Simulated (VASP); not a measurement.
# SnBi4Te (P4/nmm) in VASP: single point with PBE

Aim: the single point of SnBi4Te with PBE.

All numbers are computed with VASP 6.6.1; they aren't measurements. Logs are shortened: lines on timing, memory, paths and dates and some standing lists are left out, and cuts for length are marked.

### 1 The cell of the first run

The structure is tetragonal, space group P4/nmm (No. 129). Conventional cell: a = 4.579 Å, b = 4.579 Å, c = 19.940 Å, α = 90.00°, β = 90.00°, γ = 90.00°. Sn (site symmetry 4mm) has 5 Te at 3.02 to 3.24 Å and 1 Bi at 3.38 Å within 4.0 Å. Bi (site symmetry 4mm) has 10 Bi at 3.11 to 4.13 Å within 4.2 Å. Bi (site symmetry 4mm) has 6 Bi at 3.13 to 3.55 Å within 4.1 Å. Bi (site symmetry 4mm) has 9 Bi at 3.13 to 4.13 Å and 1 Te at 3.76 Å within 4.2 Å. Within 4.1 Å of Bi (site symmetry 4mm) lie 5 Bi at 3.11 to 3.28 Å and 1 Sn at 3.38 Å. Within 4.0 Å of Te (site symmetry 4mm) lie 5 Sn at 3.02 to 3.24 Å and 1 Bi at 3.76 Å.

### 2 Single point, PBE

Input file INCAR:

```
SYSTEM = SnBi4Te
PREC = Accurate
ENCUT = 500
EDIFF = 1E-6
ISMEAR = 0
SIGMA = 0.2
LREAL = .False.
LASPH = .True.
NELM = 120
ALGO = Normal
ISIF = 2
LWAVE = .False.
LCHARG = .True.
GGA = PE
LELF = .True.
LVHAR = .True.
NBANDS = 92
GGA_COMPAT = .False.
```

Input file KPOINTS:

```
regular mesh
0
Gamma
  6 6 1
  0 0 0
```

Input file POSCAR:

```
SnBi4Te
1.0
    4.5785333415      0.0000000000      0.0000000000
    0.0000000000      4.5785333415      0.0000000000
    0.0000000000      0.0000000000     19.9400387684
Sn Bi Te
2 8 2
Direct
    1.0000000000      0.5000000000      0.9284612122
    0.5000000000      1.0000000000      0.0715387878
    1.0000000000      0.5000000000      0.6032155413
    0.0000000000      0.5000000000      0.4254216260
    1.0000000000      0.5000000000      0.2685401849
    1.0000000000      0.5000000000      0.7590610717
    0.5000000000      1.0000000000      0.3967844587
    0.5000000000      1.0000000000      0.5745783740
    0.5000000000      1.0000000000      0.2409389283
    0.5000000000      1.0000000000      0.7314598151
    1.0000000000      0.5000000000      0.0797589740
    0.5000000000      0.0000000000      0.9202410260
```

Potentials or basis: VASP PAW PBE potentials, release 64 (Sn_d, Bi_d, Te).

On the command line:

```sh
cat potpaw_PBE.64/Sn_d/POTCAR potpaw_PBE.64/Bi_d/POTCAR potpaw_PBE.64/Te/POTCAR > POTCAR
mpirun -np 1 vasp_std > vasp.out
```

OUTCAR:

```text
SYSTEM = SnBi4Te
   PREC = Accurate
   ENCUT = 500
   EDIFF = 1E-6
   ISMEAR = 0
   LREAL = .False.
   LASPH = .True.
   NELM = 120
   ISIF = 2
   GGA = PE

 ion  position               nearest neighbor table
   1  0.000  0.500  0.928-  11 3.02  12 3.24  12 3.24  12 3.24  12 3.24   6 3.38
   2  0.500  0.000  0.072-  12 3.02  11 3.24  11 3.24  11 3.24  11 3.24   9 3.38
   3  0.000  0.500  0.603-   6 3.11   8 3.29   8 3.29   8 3.29   8 3.29   4 3.55
   4  0.000  0.500  0.425-   5 3.13   7 3.29   7 3.29   7 3.29   7 3.29   3 3.55
   5  0.000  0.500  0.269-   4 3.13   9 3.28   9 3.28   9 3.28   9 3.28  11 3.76
   6  0.000  0.500  0.759-   3 3.11  10 3.28  10 3.28  10 3.28  10 3.28   1 3.38
   7  0.500  0.000  0.397-   9 3.11   4 3.29   4 3.29   4 3.29   4 3.29   8 3.55
   8  0.500  0.000  0.575-  10 3.13   3 3.29   3 3.29   3 3.29   3 3.29   7 3.55
   9  0.500  0.000  0.241-   7 3.11   5 3.28   5 3.28   5 3.28   5 3.28   2 3.38
  10  0.500  0.000  0.731-   8 3.13   6 3.28   6 3.28   6 3.28   6 3.28  12 3.76
  11  0.000  0.500  0.080-   1 3.02   2 3.24   2 3.24   2 3.24   2 3.24   5 3.76
  12  0.500  0.000  0.920-   2 3.02   1 3.24   1 3.24   1 3.24   1 3.24  10 3.76

  LATTYP: Found a simple tetragonal cell.
 ALAT       =     4.5785333415
 C/A-ratio  =     4.3551148984

  Lattice vectors:

 A1 = (   4.5785333415,   0.0000000000,   0.0000000000)
 A2 = (   0.0000000000,   4.5785333415,   0.0000000000)
 A3 = (   0.0000000000,   0.0000000000,  19.9400387684)

Analysis of symmetry for initial positions (statically):
=====================================================================
 Subroutine PRICEL returns:
 Original cell was already a primitive cell.

 Routine SETGRP: Setting up the symmetry group for a
 simple tetragonal supercell.

 Subroutine GETGRP returns: Found 16 space group operations
 (whereof  8 operations were pure point group operations)
 out of a pool of 16 trial point group operations.

The static configuration has the point symmetry D_2d.
 The point group associated with its full space group is D_4h.

Analysis of symmetry for dynamics (positions and initial velocities):
=====================================================================
 Subroutine PRICEL returns:
 Original cell was already a primitive cell.

 Routine SETGRP: Setting up the symmetry group for a
 simple tetragonal supercell.

 Subroutine GETGRP returns: Found 16 space group operations
 (whereof  8 operations were pure point group operations)
 out of a pool of 16 trial point group operations.

The dynamic configuration has the point symmetry D_2d.
 The point group associated with its full space group is D_4h.

 Subroutine INISYM returns: Found 16 space group operations
 (whereof  8 operations are pure point group operations),
 and found     1 'primitive' translations

----------------------------------------------------------------------------------------

                                     Primitive cell

  volume of cell :     418.0024

  direct lattice vectors                    reciprocal lattice vectors
     4.578533342  0.000000000  0.000000000     0.218410553  0.000000000  0.000000000
     0.000000000  4.578533342  0.000000000     0.000000000  0.218410553  0.000000000
     0.000000000  0.000000000 19.940038768     0.000000000  0.000000000  0.050150354

  length of vectors
     4.578533342  4.578533342 19.940038768     0.218410553  0.218410553  0.050150354

  position of ions in fractional coordinates (direct lattice)
     0.000000000  0.500000000  0.928461212
     0.500000000  0.000000000  0.071538788
     0.000000000  0.500000000  0.603215541
     0.000000000  0.500000000  0.425421626
     0.000000000  0.500000000  0.268540185
     0.000000000  0.500000000  0.759061072
     0.500000000  0.000000000  0.396784459
     0.500000000  0.000000000  0.574578374
     0.500000000  0.000000000  0.240938928
     0.500000000  0.000000000  0.731459815
     0.000000000  0.500000000  0.079758974
     0.500000000  0.000000000  0.920241026

  ion indices of the primitive-cell ions
   primitive index   ion index
                 1           1
                 2           2
                 3           3
                 4           4
                 5           5
                 6           6
                 7           7
                 8           8
                 9           9
                10          10
                11          11
                12          12

----------------------------------------------------------------------------------------

 KPOINTS: regular mesh

Automatic generation of k-mesh.
 Grid dimensions read from file:
 generate k-points for:    6    6    1

 Generating k-lattice:

  Cartesian coordinates                     Fractional coordinates (reciprocal lattice)
     0.036401759  0.000000000  0.000000000     0.166666667  0.000000000  0.000000000
     0.000000000  0.036401759  0.000000000     0.000000000  0.166666667  0.000000000
     0.000000000  0.000000000  0.050150354     0.000000000  0.000000000  1.000000000

  Length of vectors
     0.036401759  0.036401759  0.050150354

  Shift w.r.t. Gamma in fractional coordinates (k-lattice)
     0.000000000  0.000000000  0.000000000

 Subroutine IBZKPT returns following result:
 ===========================================

 Found     10 irreducible k-points:

 Following reciprocal coordinates:
            Coordinates               Weight
  0.000000  0.000000  0.000000      1.000000
  0.166667  0.000000  0.000000      4.000000
  0.333333  0.000000  0.000000      4.000000
  0.500000  0.000000  0.000000      2.000000
  0.166667  0.166667  0.000000      4.000000
  0.333333  0.166667  0.000000      8.000000
  0.500000  0.166667  0.000000      4.000000
  0.333333  0.333333  0.000000      4.000000
  0.500000  0.333333  0.000000      4.000000
  0.500000  0.500000  0.000000      1.000000
   k-points           NKPTS =     10   k-points in BZ     NKDIM =     10   number of bands    NBANDS=     92
   number of dos      NEDOS =    301   number of ions     NIONS =     12
   total plane-waves  NPLWV = 194400
   dimension x,y,z NGX =    36 NGY =   36 NGZ =  150
   dimension x,y,z NGXF=    72 NGYF=   72 NGZF=  300
   ions per type =               2   8   2
   NGX,Y,Z   is equivalent  to a cutoff of  13.07, 13.07, 12.51 a.u.
   NGXF,Y,Z  is equivalent  to a cutoff of  26.14, 26.14, 25.01 a.u.
 SYSTEM =  SnBi4Te
   PREC   = accura    normal or accurate (medium, high low for compatibility)
   ISTART =      0    job   : 0-new  1-cont  2-samecut
   ICHARG =      2    charge: 1-file 2-atom 10-const
   ISPIN  =      1    spin polarized calculation?
   LNONCOLLINEAR =      F non collinear calculations
   LSORBIT =      F    spin-orbit coupling
   LASPH  =      T    aspherical Exc in radial PAW
   ENCUT  =  500.0 eV  36.75 Ry    6.06 a.u.   8.35  8.35 36.36*2*pi/ulx,y,z
   NELM   =    120;   NELMIN=  2; NELMDL= -5     # of ELM steps
   EDIFF  = 0.1E-05   stopping-criterion for ELM
   LREAL  =      F    real-space projection
   EDIFFG = 0.1E-04   stopping-criterion for IOM
   NSW    =      0    number of steps for IOM
   IBRION =     -1    ionic relax: 0-MD 1-quasi-New 2-CG
   NFREE  =      0    steps in history (QN), initial steepest desc. (CG)
   ISIF   =      2    stress and relaxation
   ISYM   =      2    0-nonsym 1-usesym 2-fastsym
   POTIM  = 0.5000    time-step for ionic-motion
   TEBEG  =    0.0;   TEEND  =   0.0 temperature during run
   PSTRESS=    0.0 pullay stress
   NELECT =     160.0000    total number of electrons
   NUPDOWN=      -1.0000    fix difference up-down
   EMIN   =  10.00;   EMAX   =-10.00  energy-range for DOS
   EFERMI =   0.00;   METHOD = LEGACY
   ISMEAR =     0;   SIGMA  =   0.20  broadening in eV -4-tet -1-fermi 0-gaus
   EFERMI_NEDOS =   21; number of points for ismear=-14 and -15
   IALGO  =     38    algorithm
   IMIX   =      4    mixing-type and parameters
     AMIX     =   0.40;   BMIX     =  1.00
     AMIX_MAG =   1.60;   BMIX_MAG =  1.00
  volume/ion in A,a.u.               =      34.83       235.07
  Fermi-wavevector in a.u.,A,eV,Ry     =   1.188653  2.246229 19.223630  1.412897
  Thomas-Fermi vector in A             =   2.324778
   LORBIT       =      0    0 simple, 1 ext, 2 COOP (PROOUT), +10 PAW based schemes
   GGA     = PE    functional components
   LHFCALC =     F    Hartree Fock is set to
   AEXX    =    0.0000 exact exchange contribution
   IVDW    =     0    specifies the selected vdW correction
   LEPSILON=     F    determine dielectric tensor
   LRPA    =     F    only Hartree local field effects (RPA)
 non-spin polarized calculation
 Gauss-broadening in eV      SIGMA  =   0.20
  energy-cutoff  :      500.00
  volume of cell :      418.00
 maximum number of plane-waves:     10637
 NGX is ok and might be reduce to    36

 number of electron     160.0000048 magnetization

 Free energy of the ion-electron system (eV)
  ---------------------------------------------------
  ext. energy  EPLUGINS =         0.00000000
  ---------------------------------------------------
  free energy    TOTEN  =       -45.70519543 eV

  energy without entropy =      -45.60184602  energy(sigma->0) =      -45.65352072

 E-fermi :   6.2796     XC(G=0):  -9.4077

 val. band max:        6.1709683886   @ k =   0.1667   0.1667   0.0000
 cond. band min:       6.3115163741   @ k =   0.3333   0.1667   0.0000
 fundamental gap:      0.1405479856
 Fermi energy:         6.2795510258

 k-point     1 :       0.0000    0.0000    0.0000
  band No.  band energies     occupation
      1     -16.7729      2.00000
      2     -16.7702      2.00000
      3     -16.7681      2.00000
      4     -16.7464      2.00000
      5     -16.7460      2.00000
      6     -16.7395      2.00000
[... 939 lines left out ...]
     91      10.9095      0.00000
     92      10.9497      0.00000

------------------------ aborting loop because EDIFF is reached ----------------------------------------

  FORCE on cell =-STRESS in cart. coord.  units (eV):
  Direction    XX          YY          ZZ          XY          YZ          ZX
  --------------------------------------------------------------------------------------
  -------------------------------------------------------------------------------------
  Total        1.1608492      1.1608492     -1.5384967      0.0000000      0.0000000      0.0000000
  in kB        4.4494635      4.4494635     -5.8969630      0.0000000      0.0000000      0.0000000
  external PRESSURE =       1.0006546 kB  Pullay stress =       0.0000000 kB

 VOLUME and BASIS-vectors are now :
 -----------------------------------------------------------------------------
  energy-cutoff  :      500.00
  volume of cell :      418.00
      direct lattice vectors                 reciprocal lattice vectors
     4.578533342  0.000000000  0.000000000     0.218410553  0.000000000  0.000000000
     0.000000000  4.578533342  0.000000000     0.000000000  0.218410553  0.000000000
     0.000000000  0.000000000 19.940038768     0.000000000  0.000000000  0.050150354

 POSITION                                       TOTAL-FORCE (eV/Angst)
 -----------------------------------------------------------------------------------
      0.00000      2.28927     18.51355         0.000000     -0.000000     -0.021808
      2.28927      0.00000      1.42649        -0.000000     -0.000000      0.021808
      0.00000      2.28927     12.02814         0.000000     -0.000000     -0.129007
      0.00000      2.28927      8.48292         0.000000     -0.000000      0.065407
      0.00000      2.28927      5.35470        -0.000000     -0.000000     -0.160472
      0.00000      2.28927     15.13571         0.000000      0.000000      0.053008
      2.28927      0.00000      7.91190        -0.000000     -0.000000      0.129007
      2.28927      0.00000     11.45712         0.000000     -0.000000     -0.065407
      2.28927      0.00000      4.80433         0.000000     -0.000000     -0.053008
      2.28927      0.00000     14.58534         0.000000     -0.000000      0.160472
      0.00000      2.28927      1.59040         0.000000      0.000000      0.048333
      2.28927      0.00000     18.34964         0.000000     -0.000000     -0.048333
 -----------------------------------------------------------------------------------
    total drift:                                0.000000      0.000000     -0.000000

  FREE ENERGIE OF THE ION-ELECTRON SYSTEM (eV)
  ---------------------------------------------------
  free  energy   TOTEN  =       -45.7051954306 eV

  energy  without entropy=      -45.6018460172  energy(sigma->0) =      -45.65352072
```

Run time: 11 min. Hardware: 1 thread of Oxide Virtual Turin-like, shared host; peak memory 0.58 GiB.

Results:

| Quantity | Value |
| --- | --- |
| Free energy | -45.7052 eV |
| Pressure | 0.1 GPa |
| Largest force | 0.160 eV/Å |
| Band gap on the k mesh | zero (bands 80 and 81 overlap by 0.06 eV) |

Forces in eV/Å, atoms in the order of the input:
```
Sn   0.000  0.000 -0.022
Sn   0.000  0.000  0.022
Bi   0.000  0.000 -0.129
Bi   0.000  0.000  0.065
Bi   0.000  0.000 -0.160
Bi   0.000  0.000  0.053
Bi   0.000  0.000  0.129
Bi   0.000  0.000 -0.065
Bi   0.000  0.000 -0.053
Bi   0.000  0.000  0.160
Te   0.000  0.000  0.048
Te   0.000  0.000 -0.048
```

Caveat: spin-orbit coupling is left out, which moves the levels of the heavy elements.

The gap in the log of VASP goes by the Fermi energy; the results here count the filled bands.